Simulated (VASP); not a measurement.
# Zn3O (P4/mmm) in VASP: single point with PBE

Aim: the single point of Zn3O with PBE.

Program: VASP 6.6.1. These are calculated values, not measurements. Logs are shortened: lines on timing, memory, paths and dates and some standing lists are left out, and cuts for length are marked.

**1. The cell of the first run**

It takes space group P4/mmm (No. 123, tetragonal). The conventional cell has a = 3.636 Å, b = 3.636 Å, c = 3.599 Å, α = 90.00°, β = 90.00°, γ = 90.00°. Zn (site symmetry mmm) has 8 Zn at 2.56 to 2.57 Å and 4 O at 2.56 Å within 3.4 Å. Zn (site symmetry 4/mmm) has 8 Zn at 2.56 Å and 4 O at 2.57 Å within 3.4 Å. O (site symmetry 4/mmm) has 12 Zn at 2.56 to 2.57 Å within 3.4 Å.

**2. Single point, PBE, collinear spin, ferromagnetic start**

Input file INCAR:

```
PREC = Accurate
ENCUT = 600
EDIFF = 1E-6
ISMEAR = 0
SIGMA = 0.1
LREAL = F
LASPH = T
NELM = 200
ALGO = Normal
ISIF = 2
LWAVE = F
LCHARG = T
ISPIN = 2
MAGMOM = 0 0 0 1
LORBIT = 11
GGA = PE
LELF = T
LVHAR = T
NBANDS = 33
GGA_COMPAT = F
```

Input file KPOINTS:

```
regular mesh
0
Gamma
  6 6 6
```

Input file POSCAR:

```
Zn3O
1.0
    3.6360520056      0.0000000000      0.0000000000
    0.0000000000      3.6360520056      0.0000000000
    0.0000000000      0.0000000000      3.5986784659
Zn O
3 1
Direct
    0.0000000000      0.5000000000      0.5000000000
    0.5000000000      0.0000000000      0.5000000000
    0.5000000000      0.5000000000      0.0000000000
    0.0000000000      0.0000000000      0.0000000000
```

Potentials or basis: VASP PAW PBE potentials, release 64 (Zn, O).

Launch:

```bash
> cat potpaw_PBE.64/Zn/POTCAR potpaw_PBE.64/O/POTCAR > POTCAR
> mpirun -np 1 vasp_std > vasp.out
```

OUTCAR:

```text
PREC = Accurate
   ENCUT = 600
   EDIFF = 1E-6
   ISMEAR = 0
   LREAL = F
   LASPH = T
   NELM = 200
   ISIF = 2
   ISPIN = 2
   LORBIT = 11
   GGA = PE

 ion  position               nearest neighbor table
   1  0.000  0.500  0.500-   3 2.56   3 2.56   3 2.56   3 2.56   2 2.57   2 2.57   2 2.57   2 2.57

   2  0.500  0.000  0.500-   3 2.56   3 2.56   3 2.56   3 2.56   1 2.57   1 2.57   1 2.57   1 2.57

   3  0.500  0.500  0.000-   1 2.56   2 2.56   1 2.56   2 2.56   2 2.56   2 2.56   1 2.56   1 2.56

   4  0.000  0.000  0.000-

  LATTYP: Found a simple tetragonal cell.
 ALAT       =     3.6360520056
 C/A-ratio  =     0.9897213957

  Lattice vectors:

 A1 = (   3.6360520056,   0.0000000000,   0.0000000000)
 A2 = (   0.0000000000,   3.6360520056,   0.0000000000)
 A3 = (   0.0000000000,   0.0000000000,   3.5986784659)

Analysis of symmetry for initial positions (statically):
=====================================================================
 Subroutine PRICEL returns:
 Original cell was already a primitive cell.

 Routine SETGRP: Setting up the symmetry group for a
 simple tetragonal supercell.

 Subroutine GETGRP returns: Found 16 space group operations
 (whereof 16 operations were pure point group operations)
 out of a pool of 16 trial point group operations.

The static configuration has the point symmetry D_4h.

Analysis of symmetry for dynamics (positions and initial velocities):
=====================================================================
 Subroutine PRICEL returns:
 Original cell was already a primitive cell.

 Routine SETGRP: Setting up the symmetry group for a
 simple tetragonal supercell.

 Subroutine GETGRP returns: Found 16 space group operations
 (whereof 16 operations were pure point group operations)
 out of a pool of 16 trial point group operations.

The dynamic configuration has the point symmetry D_4h.

Analysis of structural, dynamic, and magnetic symmetry:
=====================================================================
 Subroutine PRICEL returns:
 Original cell was already a primitive cell.

 Routine SETGRP: Setting up the symmetry group for a
 simple tetragonal supercell.

 Subroutine GETGRP returns: Found 16 space group operations
 (whereof 16 operations were pure point group operations)
[... 125 lines left out ...]
     AMIX     =   0.40;   BMIX     =  1.00
     AMIX_MAG =   1.60;   BMIX_MAG =  1.00
  volume/ion in A,a.u.               =      11.89        80.27
  Fermi-wavevector in a.u.,A,eV,Ry     =   1.570448  2.967716 33.556137  2.466306
  Thomas-Fermi vector in A             =   2.672180
   LORBIT       =     11    0 simple, 1 ext, 2 COOP (PROOUT), +10 PAW based schemes
   GGA     = PE    functional components
   LHFCALC =     F    Hartree Fock is set to
   AEXX    =    0.0000 exact exchange contribution
   IVDW    =     0    specifies the selected vdW correction
   LEPSILON=     F    determine dielectric tensor
   LRPA    =     F    only Hartree local field effects (RPA)
 spin polarized calculation
 Gauss-broadening in eV      SIGMA  =   0.10
  energy-cutoff  :      600.00
  volume of cell :       47.58
 maximum number of plane-waves:      1612
 NGX is ok and might be reduce to    30

 number of electron      41.9999970 magnetization      -0.0000698

 number of electron      41.9999970 magnetization       0.0000546

 Free energy of the ion-electron system (eV)
  ---------------------------------------------------
  ext. energy  EPLUGINS =         0.00000000
  ---------------------------------------------------
  free energy    TOTEN  =        -7.88475225 eV

  energy without entropy =       -7.87919447  energy(sigma->0) =       -7.88197336

 E-fermi :   4.4677     XC(G=0): -12.1884

 val. band max:        4.3607458114   @ k =   0.5000   0.5000   0.0000
 cond. band min:       4.4977929345   @ k =   0.1667   0.1667   0.0000
 fundamental gap:      0.1370471232
 Fermi energy:         4.4677047491

 spin component 1

 k-point     1 :       0.0000    0.0000    0.0000
  band No.  band energies     occupation
      1     -14.4645      1.00000
      2      -5.9189      1.00000
      3      -4.5922      1.00000
      4      -4.5922      1.00000
      5      -4.5754      1.00000
      6      -4.3408      1.00000
[... 853 lines left out ...]
     32      20.8595      0.00000
     33      20.9353      0.00000

 [... further k-points ...]

 spin component 2

 k-point     1 :       0.0000    0.0000    0.0000
  band No.  band energies     occupation
      1     -14.4645      1.00000
      2      -5.9189      1.00000
      3      -4.5922      1.00000
      4      -4.5922      1.00000
      5      -4.5754      1.00000
      6      -4.3408      1.00000
[... 853 lines left out ...]
     32      20.8595      0.00000
     33      20.9354      0.00000

 [... further k-points ...]
[... 5 lines left out ...]
  --------------------------------------------------------------------------------------
  -------------------------------------------------------------------------------------
  Total        4.3723866      4.3723866      4.3133676      0.0000000      0.0000000      0.0000000
  in kB      147.2400381    147.2400381    145.2525752      0.0000000      0.0000000      0.0000000
  external PRESSURE =     146.5775505 kB  Pullay stress =       0.0000000 kB

 VOLUME and BASIS-vectors are now :
 -----------------------------------------------------------------------------
  energy-cutoff  :      600.00
  volume of cell :       47.58
      direct lattice vectors                 reciprocal lattice vectors
     3.636052006  0.000000000  0.000000000     0.275023569  0.000000000  0.000000000
     0.000000000  3.636052006  0.000000000     0.000000000  0.275023569  0.000000000
     0.000000000  0.000000000  3.598678466     0.000000000  0.000000000  0.277879785

 POSITION                                       TOTAL-FORCE (eV/Angst)
 -----------------------------------------------------------------------------------
      0.00000      1.81803      1.79934         0.000000      0.000000      0.000000
      1.81803      0.00000      1.79934         0.000000      0.000000      0.000000
      1.81803      1.81803      0.00000         0.000000      0.000000      0.000000
      0.00000      0.00000      0.00000         0.000000      0.000000      0.000000
 -----------------------------------------------------------------------------------
    total drift:                                0.000000      0.000000     -0.000000

  FREE ENERGIE OF THE ION-ELECTRON SYSTEM (eV)
  ---------------------------------------------------
  free  energy   TOTEN  =        -7.8847522494 eV

  energy  without entropy=       -7.8791944719  energy(sigma->0) =       -7.88197336

 total charge

# of ion       s       p       d       tot
------------------------------------------
    1        0.631   0.427   9.764  10.821
    2        0.631   0.427   9.764  10.821
    3        0.639   0.431   9.761  10.831
    4        1.629   3.192   0.000   4.821
--------------------------------------------------
tot          3.530   4.476  29.288  37.294

 magnetization (x)

# of ion       s       p       d       tot
------------------------------------------
    1        0.000   0.000  -0.000   0.000
    2        0.000   0.000  -0.000   0.000
    3        0.000   0.000   0.000   0.000
    4        0.000   0.000   0.000   0.000
--------------------------------------------------
tot          0.000   0.000  -0.000   0.000
```

OSZICAR:

```text
N       E                     dE             d eps       ncg     rms          rms(c)
DAV:   1     0.304194945536E+03    0.30419E+03   -0.20991E+04  5536   0.218E+03
DAV:   2     0.193582089836E+02   -0.28484E+03   -0.26595E+03  5312   0.411E+02
DAV:   3    -0.949487198474E+01   -0.28853E+02   -0.28274E+02  5899   0.123E+02
DAV:   4    -0.100225236190E+02   -0.52765E+00   -0.52668E+00  5861   0.170E+01
DAV:   5    -0.100237909067E+02   -0.12673E-02   -0.12672E-02  6170   0.851E-01    0.112E+01
DAV:   6    -0.872953051785E+01    0.12943E+01   -0.15629E+01  7647   0.575E+01    0.106E+01
DAV:   7    -0.792265252546E+01    0.80688E+00   -0.64518E+00  6535   0.151E+01    0.382E+00
DAV:   8    -0.788761607879E+01    0.35036E-01   -0.35421E-01  5468   0.367E+00    0.132E+00
DAV:   9    -0.788489429779E+01    0.27218E-02   -0.15222E-02  6089   0.106E+00    0.219E-01
DAV:  10    -0.788480394320E+01    0.90355E-04   -0.28158E-03  5884   0.687E-01    0.128E-01
DAV:  11    -0.788476020286E+01    0.43740E-04   -0.30343E-04  6185   0.229E-01    0.574E-02
DAV:  12    -0.788475083176E+01    0.93711E-05   -0.60192E-05  5647   0.551E-02    0.233E-02
DAV:  13    -0.788475213207E+01   -0.13003E-05   -0.23451E-05  6195   0.407E-02    0.715E-03
DAV:  14    -0.788475224936E+01   -0.11729E-06   -0.85404E-07  3378   0.152E-02
   1 F= -.78847522E+01 E0= -.78819734E+01  d E =-.555778E-02  mag=    -0.0000
```

stdout:

```text
POSCAR found type information on POSCAR ZnO
 POSCAR found :  2 types and       4 ions
 scaLAPACK will be used
 LDA part: xc-table for (Slater+PW92), standard interpolation
 POSCAR, INCAR and KPOINTS ok, starting setup
 FFT: planning ... GRIDC
 FFT: planning ... GRID_SOFT
 FFT: planning ... GRID
 WAVECAR not read
 entering main loop
```

Wall time 3.2 min (1 thread of Oxide Virtual Turin-like, shared host); peak memory 0.22 GiB.

What came out:

| Property | Result |
| --- | --- |
| Free energy | -7.8848 eV |
| Pressure | 14.7 GPa |
| Band gap on the k mesh | zero (filled and empty bands overlap) |
| Net moment | 0.00 μB per cell |
| Valence electrons inside the program's atomic spheres | Zn 10.82, 10.83 (each value once); O 4.82 |

Levels at points of the mesh, in eV from the Fermi level:
Spin up:
```tsv
k point	band 19	band 20	band 21	band 22	band 23	band 24
(0.00, 0.00, 0.00)	-4.70	-4.63	2.24	2.24	2.37	2.74
(0.50, 0.00, 0.00)	-3.62	-3.58	-1.63	2.32	2.53	4.87
(0.50, 0.50, 0.00)	-5.94	-3.12	-0.11	0.41	0.41	6.04
(0.00, 0.00, 0.50)	-3.58	-3.58	-1.63	2.40	2.40	4.77
(0.50, 0.00, 0.50)	-5.89	-3.14	-0.21	0.38	0.45	5.90
(0.50, 0.50, 0.50)	-5.88	-4.19	-1.08	-1.08	-1.07	3.34
```
Spin down:
```
           k point  band 19  band 20  band 21  band 22  band 23  band 24
(0.00, 0.00, 0.00)    -4.70    -4.63     2.24     2.24     2.37     2.74
(0.50, 0.00, 0.00)    -3.62    -3.58    -1.63     2.32     2.53     4.87
(0.50, 0.50, 0.00)    -5.94    -3.12    -0.11     0.41     0.41     6.04
(0.00, 0.00, 0.50)    -3.58    -3.58    -1.63     2.40     2.40     4.77
(0.50, 0.00, 0.50)    -5.89    -3.14    -0.21     0.38     0.45     5.90
(0.50, 0.50, 0.50)    -5.88    -4.19    -1.08    -1.08    -1.07     3.34
```

Caveat: the cell stands under pressure.

The gap in the log of VASP goes by the Fermi energy; the results here count the filled bands.